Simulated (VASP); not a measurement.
# CoSi: relaxation of cell and atoms with PBE

CoSi:

```
Co Si
1.0
     1.24341    0.71789    3.96051
    -1.24341    0.71789    3.96051
     0.00000   -1.43577    3.96051
Co Si
1 1
Direct
  0.00000 0.00000 0.00000
  0.50000 0.50000 0.50000
```

```
Program                : VASP 6.6.1
Task                   : relaxation of cell and atoms
Functional             : PBE
Potentials or basis    : VASP PAW PBE potentials, release 64 (Co, Si)
Cutoff                 : 600 eV
k mesh                 : 12 × 12 × 12
Occupations            : gaussian, width 0.1 eV
Spin                   : collinear spin, ferromagnetic start
Starting moments       : [0.33, 0.0] μB
Dipole correction      : no
Further INCAR settings : ALGO = Normal; EDIFF = 1e-07; IBRION = 2; EDIFFG = -0.04; NSW = 90; ISIF = 3
```

```
Relaxed volume                                        : 11.12 Å³/atom
Relaxed cell                                          : a = 3.955 Å, b = 3.955 Å, c = 3.955 Å, α = 39.21°, β = 39.21°, γ = 39.21°
Space group after relaxing (to 0.1 Å)                 : R-3m (No. 166)
Energy gained by relaxing                             : 172.7 meV/atom
Ionic steps                                           : 6
Pressure after relaxing                               : 0.1 GPa
Net moment                                            : 0.23 μB per cell
Site moments                                          : Co +0.26; Si -0.01 μB
Valence electrons inside the program's atomic spheres : Co 8.52; Si 1.61
```

Stress tensor (GPa, compression positive):
```
 0.23  0.00  0.00
 0.00  0.23  0.00
 0.00  0.00 -0.16
```

The path:
| step | energy change (eV) | largest force (eV/Å) | pressure (GPa) | volume (Å³) |
| --- | --- | --- | --- | --- |
| 1 | 0.0000 | 0.0000 | 8.17 | 21.21 |
| 2 | -0.3387 | 0.0000 | -3.43 | 22.72 |
| 3 | -0.3423 | 0.0000 | -2.89 | 22.57 |
| 4 | -0.3421 | 0.0000 | -2.79 | 22.55 |
| 5 | -0.3421 | 0.0000 | 3.12 | 21.94 |
| 6 | -0.3454 | 0.0000 | 0.10 | 22.24 |

Final structure:
```xyz
2
Lattice="1.3270 0.7662 3.6464 -1.3270 0.7662 3.6464 0.0000 -1.5323 3.6464" Properties=species:S:1:pos:R:3 pbc="T T T"
Co    0.0000    0.0000    0.0000
Si    0.0000    0.0000    5.4696
```

Levels at points of the mesh, in eV from the Fermi level:
Spin up:
```csv
k point,band 3,band 4,band 5,band 6,band 7,band 8,band 9,band 10
"(0.00, 0.00, 0.00)",-3.14,-1.84,-1.84,-1.16,-1.16,3.28,10.75,10.75
"(0.50, 0.00, 0.00)",-4.50,-2.68,-1.85,-0.20,0.61,2.22,5.21,7.44
"(0.50, 0.50, 0.00)",-3.77,-2.36,-1.75,-1.47,-0.20,0.90,4.33,5.12
"(0.50, 0.50, 0.50)",-2.49,-1.88,-1.88,-1.04,-1.04,9.60,11.54,12.06
```
Spin down:
| k point | band 4 | band 5 | band 6 | band 7 | band 8 | band 9 |
| --- | --- | --- | --- | --- | --- | --- |
| (0.00, 0.00, 0.00) | -1.49 | -1.49 | -0.98 | -0.98 | 3.41 | 10.72 |
| (0.50, 0.00, 0.00) | -2.45 | -1.70 | 0.21 | 0.87 | 2.21 | 5.32 |
| (0.50, 0.50, 0.00) | -2.19 | -1.77 | -1.30 | 0.21 | 1.10 | 4.46 |
| (0.50, 0.50, 0.50) | -1.54 | -1.54 | -0.85 | -0.85 | 9.57 | 11.54 |

Run time: 32 min on 1 thread of Oxide Virtual Turin-like Processor, on a shared host, peak memory 0.29 GiB.
